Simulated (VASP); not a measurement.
Set up this calculation in VASP 6.6.1, as the native input.

```
Task                               : single point
Functional                         : HSE06
Potentials or basis                : VASP PAW PBE potentials, release 64 (Al, As)
Cutoff                             : 400 eV
k mesh                             : 6 × 6 × 6
Occupations                        : gaussian, width 0.01 eV
Spin                               : no spin polarisation
Dipole correction                  : no
Grid for exact exchange (PRECFOCK) : Normal
Further INCAR settings             : ALGO = Normal; EDIFF = 1e-06; NBANDS = 11
Screening parameter                : 0.2079 1/Å
```

The system is AlAs.

```xyz
2
Lattice="0.0000 2.8389 2.8389 2.8389 0.0000 2.8389 2.8389 2.8389 0.0000" Properties=species:S:1:pos:R:3 pbc="T T T"
Al    0.0000    0.0000    0.0000
As    1.4195    1.4195    1.4195
```

The input as run:

POSCAR

```
AlAs
1.0
    0.0000000000      2.8389251757      2.8389251757
    2.8389251757      0.0000000000      2.8389251757
    2.8389251757      2.8389251757      0.0000000000
Al As
1 1
Direct
    0.0000000000      0.0000000000      0.0000000000
    0.2500000000      0.2500000000      0.2500000000
```

INCAR.step1

```
PREC = Accurate
ENCUT = 400
EDIFF = 1E-5
ISMEAR = 0
SIGMA = 0.01
LREAL = False
LASPH = True
NELM = 120
ALGO = Normal
ISIF = 2
LWAVE = True
NBANDS = 11
GGA = PE
GGA_COMPAT = False
```

INCAR.step2

```
PREC = Accurate
ENCUT = 400
EDIFF = 1E-6
ISMEAR = 0
SIGMA = 0.01
LREAL = False
LASPH = True
NELM = 120
ALGO = Normal
ISIF = 2
LWAVE = False
LCHARG = True
GGA = PE
LHFCALC = True
HFSCREEN = 0.2079
PRECFOCK = Normal
LELF = True
LVHAR = True
NBANDS = 11
ISTART = 1
GGA_COMPAT = False
```

KPOINTS

```
regular mesh
0
Gamma
  6 6 6
```

Potentials or basis: VASP PAW PBE potentials, release 64 (Al, As).

The run is started by

```sh
$ cat potpaw_PBE.64/Al/POTCAR potpaw_PBE.64/As/POTCAR > POTCAR
$ cp INCAR.step1 INCAR
$ mpirun -np 1 vasp_std > vasp.out
$ cp INCAR.step2 INCAR
$ mpirun -np 1 vasp_std > vasp.out
```

Results of the run:

The pressure is -0.1 GPa and the band gap on the k mesh is 2.10 eV, indirect (least direct gap 2.85 eV).

Caveat: the PAW data sets were made with another functional, which shifts forces and pressure a little.

It took 3.7 min on 1 thread of Intel(R) Xeon(R) 6975P-C (Granite Rapids) (shared host), peak memory 0.27 GiB.
